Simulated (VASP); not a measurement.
# FeSi (P2_13) in VASP: single point with HSE06

Aim: the single point of FeSi with HSE06.

All numbers are computed with VASP 6.6.1; they aren't measurements. Logs are shortened: lines on timing, memory, paths and dates and some standing lists are left out, and cuts for length are marked.

## Step 1: The cell of the first run

The structure is cubic, space group P2_13 (No. 198). The conventional cell has a = 4.403 Å, b = 4.403 Å, c = 4.403 Å, α = 90.00°, β = 90.00°, γ = 90.00°. Within 3.0 Å of Fe (site symmetry 3) lie 7 Si at 2.25 to 2.47 Å and 6 Fe at 2.70 Å. Si (site symmetry 3) has 7 Fe at 2.25 to 2.47 Å and 6 Si at 2.73 Å within 3.0 Å.

## Step 2: Single point, HSE06

Contents of POSCAR:

```
FeSi
1.0
    4.4030518950      0.0000000000      0.0000000000
    0.0000000000      4.4030518950      0.0000000000
    0.0000000000      0.0000000000      4.4030518950
Fe Si
4 4
Direct
    0.8633399905      0.6366600095      0.3633399905
    0.6366600095      0.3633399905      0.8633399905
    0.3633399905      0.8633399905      0.6366600095
    0.1366600095      0.1366600095      0.1366600095
    0.1588681659      0.3411318341      0.6588681659
    0.3411318341      0.6588681659      0.1588681659
    0.6588681659      0.1588681659      0.3411318341
    0.8411318341      0.8411318341      0.8411318341
```

Contents of INCAR.step1:

```
PREC = Accurate ; ENCUT = 520
EDIFF = 1E-5 ; ISMEAR = 0
SIGMA = 0.01 ; LREAL = F
LASPH = T ; NELM = 100
ALGO = Normal ; ISIF = 2
LWAVE = T ; LCHARG = F
NBANDS = 34 ; GGA = PE
KPAR = 2
```

Contents of INCAR.step2:

```
PREC = Accurate ; ENCUT = 520
EDIFF = 1E-7 ; ISMEAR = 0
SIGMA = 0.01 ; LREAL = F
LASPH = T ; NELM = 100
ALGO = Normal ; ISIF = 2
LWAVE = F ; LCHARG = F
GGA = PE ; LHFCALC = T
HFSCREEN = 0.2079 ; PRECFOCK = Fast
NBANDS = 34 ; ISTART = 1
KPAR = 2
```

Contents of KPOINTS:

```
Automatic mesh
0
Gamma
  4 4 4
```

Potentials or basis: VASP PAW PBE potentials, release 64 (Fe, Si).

Started as:

```sh
$ cat potpaw_PBE.64/Fe/POTCAR potpaw_PBE.64/Si/POTCAR > POTCAR
$ cp INCAR.step1 INCAR
$ mpirun -np 2 vasp_std > vasp.out
$ cp INCAR.step2 INCAR
$ mpirun -np 2 vasp_std > vasp.out
```

OUTCAR:

```text
PREC = Accurate
   ENCUT = 520
   EDIFF = 1E-7
   ISMEAR = 0
   LREAL = F
   LASPH = T
   NELM = 100
   ISIF = 2
   GGA = PE
   LHFCALC = T
   HFSCREEN = 0.2079
   PRECFOCK = Fast
   ISTART = 1

 ion  position               nearest neighbor table
   1  0.863  0.637  0.363-   5 2.25   6 2.29   7 2.29   8 2.29   7 2.47   8 2.47   6 2.47   2 2.70
                             2 2.70   3 2.70   4 2.70   3 2.70   4 2.70
   2  0.637  0.363  0.863-   6 2.25   5 2.29   7 2.29   8 2.29   5 2.47   7 2.47   8 2.47   1 2.70
                             1 2.70   3 2.70   3 2.70   4 2.70   4 2.70
   3  0.363  0.863  0.637-   7 2.25   6 2.29   5 2.29   8 2.29   6 2.47   5 2.47   8 2.47   1 2.70
                             4 2.70   2 2.70   2 2.70   1 2.70   4 2.70
   4  0.137  0.137  0.137-   8 2.25   6 2.29   7 2.29   5 2.29   6 2.47   5 2.47   7 2.47   2 2.70
                             3 2.70   1 2.70   3 2.70   1 2.70   2 2.70
   5  0.159  0.341  0.659-   1 2.25   2 2.29   3 2.29   4 2.29   3 2.47   4 2.47   2 2.47   7 2.73
                             7 2.73   6 2.73   8 2.73   8 2.73   6 2.73
   6  0.341  0.659  0.159-   2 2.25   1 2.29   3 2.29   4 2.29   1 2.47   3 2.47   4 2.47   8 2.73
                             8 2.73   5 2.73   5 2.73   7 2.73   7 2.73
   7  0.659  0.159  0.341-   3 2.25   2 2.29   1 2.29   4 2.29   2 2.47   1 2.47   4 2.47   5 2.73
                             5 2.73   6 2.73   6 2.73   8 2.73   8 2.73
   8  0.841  0.841  0.841-   4 2.25   2 2.29   3 2.29   1 2.29   2 2.47   1 2.47   3 2.47   6 2.73
                             6 2.73   7 2.73   7 2.73   5 2.73   5 2.73

  LATTYP: Found a simple cubic cell.
 ALAT       =     4.4030518950

  Lattice vectors:

 A1 = (   4.4030518950,   0.0000000000,   0.0000000000)
 A2 = (   0.0000000000,   4.4030518950,   0.0000000000)
 A3 = (   0.0000000000,   0.0000000000,   4.4030518950)

Analysis of symmetry for initial positions (statically):
=====================================================================
 Subroutine PRICEL returns:
 Original cell was already a primitive cell.

 Routine SETGRP: Setting up the symmetry group for a
 simple cubic supercell.

 Subroutine GETGRP returns: Found 12 space group operations
 (whereof  3 operations were pure point group operations)
 out of a pool of 48 trial point group operations.

The static configuration has the point symmetry C_3 .
 The point group associated with its full space group is T   .

Analysis of symmetry for dynamics (positions and initial velocities):
=====================================================================
 Subroutine PRICEL returns:
 Original cell was already a primitive cell.

 Routine SETGRP: Setting up the symmetry group for a
 simple cubic supercell.

 Subroutine GETGRP returns: Found 12 space group operations
 (whereof  3 operations were pure point group operations)
 out of a pool of 48 trial point group operations.

The dynamic configuration has the point symmetry C_3 .
 The point group associated with its full space group is T   .

 Subroutine INISYM returns: Found 12 space group operations
 (whereof  3 operations are pure point group operations),
 and found     1 'primitive' translations

----------------------------------------------------------------------------------------

                                     Primitive cell

  volume of cell :      85.3614

  direct lattice vectors                    reciprocal lattice vectors
     4.403051895  0.000000000  0.000000000     0.227115197  0.000000000  0.000000000
     0.000000000  4.403051895  0.000000000     0.000000000  0.227115197  0.000000000
     0.000000000  0.000000000  4.403051895     0.000000000  0.000000000  0.227115197

  length of vectors
     4.403051895  4.403051895  4.403051895     0.227115197  0.227115197  0.227115197

  position of ions in fractional coordinates (direct lattice)
     0.863339991  0.636660009  0.363339991
     0.636660009  0.363339991  0.863339991
     0.363339991  0.863339991  0.636660009
     0.136660009  0.136660009  0.136660009
     0.158868166  0.341131834  0.658868166
     0.341131834  0.658868166  0.158868166
     0.658868166  0.158868166  0.341131834
     0.841131834  0.841131834  0.841131834

  ion indices of the primitive-cell ions
   primitive index   ion index
                 1           1
                 2           2
                 3           3
                 4           4
                 5           5
                 6           6
                 7           7
                 8           8

----------------------------------------------------------------------------------------

 KPOINTS: Automatic mesh

Automatic generation of k-mesh.
 Grid dimensions read from file:
 generate k-points for:    4    4    4

 Generating k-lattice:

  Cartesian coordinates                     Fractional coordinates (reciprocal lattice)
     0.056778799  0.000000000  0.000000000     0.250000000  0.000000000  0.000000000
     0.000000000  0.056778799  0.000000000     0.000000000  0.250000000  0.000000000
     0.000000000  0.000000000  0.056778799     0.000000000  0.000000000  0.250000000

  Length of vectors
     0.056778799  0.056778799  0.056778799

  Shift w.r.t. Gamma in fractional coordinates (k-lattice)
     0.000000000  0.000000000  0.000000000

 Subroutine IBZKPT returns following result:
 ===========================================

 Found     11 irreducible k-points:

 Following reciprocal coordinates:
            Coordinates               Weight
  0.000000  0.000000  0.000000      1.000000
  0.250000  0.000000  0.000000      6.000000
  0.500000  0.000000  0.000000      3.000000
  0.250000  0.250000  0.000000     12.000000
  0.500000  0.250000  0.000000      6.000000
 -0.250000  0.500000  0.000000      6.000000
  0.500000  0.500000  0.000000      3.000000
  0.250000  0.250000  0.250000      8.000000
  0.500000  0.250000  0.250000     12.000000
  0.500000  0.500000  0.250000      6.000000
  0.500000  0.500000  0.500000      1.000000
   k-points           NKPTS =     11   k-points in BZ     NKDIM =     64   number of bands    NBANDS=     34
   number of dos      NEDOS =    301   number of ions     NIONS =      8
   total plane-waves  NPLWV =  46656
   dimension x,y,z NGX =    36 NGY =   36 NGZ =   36
   dimension x,y,z NGXF=    72 NGYF=   72 NGZF=   72
   ions per type =               4   4
   NGX,Y,Z   is equivalent  to a cutoff of  13.59, 13.59, 13.59 a.u.
   NGXF,Y,Z  is equivalent  to a cutoff of  27.19, 27.19, 27.19 a.u.
 SYSTEM =  unknown system
   PREC   = accura    normal or accurate (medium, high low for compatibility)
   ISTART =      1    job   : 0-new  1-cont  2-samecut
   ICHARG =      0    charge: 1-file 2-atom 10-const
   ISPIN  =      1    spin polarized calculation?
   LNONCOLLINEAR =      F non collinear calculations
   LSORBIT =      F    spin-orbit coupling
   LASPH  =      T    aspherical Exc in radial PAW
   ENCUT  =  520.0 eV  38.22 Ry    6.18 a.u.   8.19  8.19  8.19*2*pi/ulx,y,z
   NELM   =    100;   NELMIN=  2; NELMDL=  0     # of ELM steps
   EDIFF  = 0.1E-06   stopping-criterion for ELM
   LREAL  =      F    real-space projection
   EDIFFG = 0.1E-05   stopping-criterion for IOM
   NSW    =      0    number of steps for IOM
   IBRION =     -1    ionic relax: 0-MD 1-quasi-New 2-CG
   NFREE  =      0    steps in history (QN), initial steepest desc. (CG)
   ISIF   =      2    stress and relaxation
   ISYM   =      3    0-nonsym 1-usesym 2-fastsym
   POTIM  = 0.5000    time-step for ionic-motion
   TEBEG  =    0.0;   TEEND  =   0.0 temperature during run
   PSTRESS=    0.0 pullay stress
   NELECT =      48.0000    total number of electrons
   NUPDOWN=      -1.0000    fix difference up-down
   EMIN   =  10.00;   EMAX   =-10.00  energy-range for DOS
   EFERMI =   0.00;   METHOD = LEGACY
   ISMEAR =     0;   SIGMA  =   0.01  broadening in eV -4-tet -1-fermi 0-gaus
   EFERMI_NEDOS =   21; number of points for ismear=-14 and -15
   IALGO  =     38    algorithm
   IMIX   =      1    mixing-type and parameters
     AMIX     =   0.40;   BMIX     =  1.00
     AMIX_MAG =   1.60;   BMIX_MAG =  1.00
  volume/ion in A,a.u.               =      10.67        72.01
  Fermi-wavevector in a.u.,A,eV,Ry     =   1.351247  2.553487 24.842452  1.825869
  Thomas-Fermi vector in A             =   2.478685
   LORBIT       =      0    0 simple, 1 ext, 2 COOP (PROOUT), +10 PAW based schemes
   GGA     = PE    functional components
   LHFCALC =     T    Hartree Fock is set to
   PRECFOCK=fast      Normal, Fast or Accurate (Low or Medium for compatibility)
   ENCUT4O =  -1.0   cutoff for four orbital integrals eV
   NKREDX  =     1    reduce k-point grid by
   NKREDY  =     1    reduce k-point grid by
   NKREDZ  =     1    reduce k-point grid by
   AEXX    =    0.2500 exact exchange contribution
   HFSCREEN=    0.2079 screening length (either q_TF or 0.3 A-1)
   HFSCREENC=   0.2079 screening length for correlation (either q_TF or 0.3 A-1)
   ENCUTFOCK=  -1.0 apply spherical cutoff to Coloumb kernel
   IVDW    =     0    specifies the selected vdW correction
   LEPSILON=     F    determine dielectric tensor
   LRPA    =     F    only Hartree local field effects (RPA)
 non-spin polarized calculation
 Gauss-broadening in eV      SIGMA  =   0.01
  energy-cutoff  :      520.00
  volume of cell :       85.36
 maximum number of plane-waves:      2325
 NGX is ok and might be reduce to    36

 number of electron      48.0000004 magnetization

 Free energy of the ion-electron system (eV)
  ---------------------------------------------------
  ext. energy  EPLUGINS =         0.00000000
  ---------------------------------------------------
  free energy    TOTEN  =       -71.27832370 eV

  energy without entropy =      -71.27832370  energy(sigma->0) =      -71.27832370

 E-fermi :   9.5054     XC(G=0): -10.5521

 val. band max:        9.4017454718   @ k =   0.2500   0.0000   0.0000
 cond. band min:      10.8555816984   @ k =   0.2500   0.2500   0.0000
 fundamental gap:      1.4538362266
 Fermi energy:         9.5054422009

 k-point     1 :       0.0000    0.0000    0.0000
  band No.  band energies     occupation
      1      -5.2067      2.00000
      2       0.7336      2.00000
      3       0.7336      2.00000
      4       0.7336      2.00000
      5       3.9810      2.00000
      6       3.9810      2.00000
[... 26 lines left out ...]
     33      14.9671      0.00000
     34      14.9671      0.00000

 k-point     2 :       0.2500    0.0000    0.0000
  band No.  band energies     occupation
      1      -4.6857      2.00000
      2      -1.1087      2.00000
      3       1.0075      2.00000
      4       1.8848      2.00000
      5       2.9921      2.00000
      6       4.2328      2.00000
[... 26 lines left out ...]
     33      15.3849      0.00000
     34      15.6026      0.00000

 k-point     3 :       0.5000    0.0000    0.0000
  band No.  band energies     occupation
      1      -3.2056      2.00000
      2      -3.2056      2.00000
      3       1.7266      2.00000
      4       1.7266      2.00000
      5       3.4738      2.00000
      6       3.4738      2.00000
[... 26 lines left out ...]
     33      15.8613      0.00000
     34      15.8613      0.00000
[... 223 lines left out ...]
 k-point    10 :       0.5000    0.5000    0.2500
  band No.  band energies     occupation
      1      -1.4741      2.00000
      2      -1.4741      2.00000
      3      -0.3849      2.00000
      4      -0.3849      2.00000
      5       2.6510      2.00000
      6       2.6510      2.00000
[... 26 lines left out ...]
     33      16.9816      0.00000
     34      16.9816      0.00000

 k-point    11 :       0.5000    0.5000    0.5000
  band No.  band energies     occupation
      1      -0.5502      2.00000
      2      -0.5502      2.00000
      3      -0.5502      2.00000
      4      -0.5502      2.00000
      5       2.4097      2.00000
      6       2.4097      2.00000
[... 26 lines left out ...]
     33      17.0241      0.00000
     34      17.0241      0.00000

------------------------ aborting loop because EDIFF is reached ----------------------------------------

  FORCE on cell =-STRESS in cart. coord.  units (eV):
  Direction    XX          YY          ZZ          XY          YZ          ZX
  --------------------------------------------------------------------------------------
  -------------------------------------------------------------------------------------
  Total       -1.8797411     -1.8797411     -1.8797411      0.0000000      0.0000000      0.0000000
  in kB      -35.2815135    -35.2815135    -35.2815135      0.0000000      0.0000000      0.0000000
  external PRESSURE =     -35.2815135 kB  Pullay stress =       0.0000000 kB

 VOLUME and BASIS-vectors are now :
 -----------------------------------------------------------------------------
  energy-cutoff  :      520.00
  volume of cell :       85.36
      direct lattice vectors                 reciprocal lattice vectors
     4.403051895  0.000000000  0.000000000     0.227115197  0.000000000  0.000000000
     0.000000000  4.403051895  0.000000000     0.000000000  0.227115197  0.000000000
     0.000000000  0.000000000  4.403051895     0.000000000  0.000000000  0.227115197

 POSITION                                       TOTAL-FORCE (eV/Angst)
 -----------------------------------------------------------------------------------
      3.80133      2.80325      1.59980         0.059363     -0.059363      0.059363
      2.80325      1.59980      3.80133        -0.059363      0.059363      0.059363
      1.59980      3.80133      2.80325         0.059363      0.059363     -0.059363
      0.60172      0.60172      0.60172        -0.059363     -0.059363     -0.059363
      0.69950      1.50202      2.90103         0.005679     -0.005679      0.005679
      1.50202      2.90103      0.69950        -0.005679      0.005679      0.005679
      2.90103      0.69950      1.50202         0.005679      0.005679     -0.005679
      3.70355      3.70355      3.70355        -0.005679     -0.005679     -0.005679
 -----------------------------------------------------------------------------------
    total drift:                               -0.000000     -0.000000      0.000001

  FREE ENERGIE OF THE ION-ELECTRON SYSTEM (eV)
  ---------------------------------------------------
  free  energy   TOTEN  =       -71.2783236994 eV

  energy  without entropy=      -71.2783236994  energy(sigma->0) =      -71.27832370
```

Wall time 38 min (2 MPI ranks of Intel Xeon Platinum 8259CL at 2.50GHz (Skylake/Cascade Lake), shared host); peak memory 0.33 GiB.

What came out:

```
Free energy            : -71.2783 eV
Pressure               : -3.5 GPa
Largest force          : 0.103 eV/Å
Band gap on the k mesh : 1.45 eV (least direct gap 1.53 eV)
```

Forces on the atoms (eV/Å):
```
Fe   0.059 -0.059  0.059
Fe  -0.059  0.059  0.059
Fe   0.059  0.059 -0.059
Fe  -0.059 -0.059 -0.059
Si   0.006 -0.006  0.006
Si  -0.006  0.006  0.006
Si   0.006  0.006 -0.006
Si  -0.006 -0.006 -0.006
```

Levels at points of the mesh, in eV from the valence-band top:
| k point | band 21 | band 22 | band 23 | band 24 | band 25 | band 26 | band 27 | band 28 |
| --- | --- | --- | --- | --- | --- | --- | --- | --- |
| (0.00, 0.00, 0.00) | -0.55 | -0.55 | -0.47 | -0.47 | 1.89 | 1.89 | 1.89 | 4.14 |
| (0.50, 0.00, 0.00) | -0.87 | -0.87 | -0.25 | -0.25 | 1.53 | 1.53 | 2.93 | 2.93 |
| (0.50, 0.50, 0.00) | -1.17 | -1.17 | -0.67 | -0.67 | 1.90 | 1.90 | 2.59 | 2.59 |
| (0.50, 0.50, 0.50) | -0.87 | -0.87 | -0.87 | -0.87 | 1.91 | 1.91 | 1.91 | 1.91 |

Caveat: the cell stands under tension; the PAW data sets were made with another functional, which shifts forces and pressure a little.
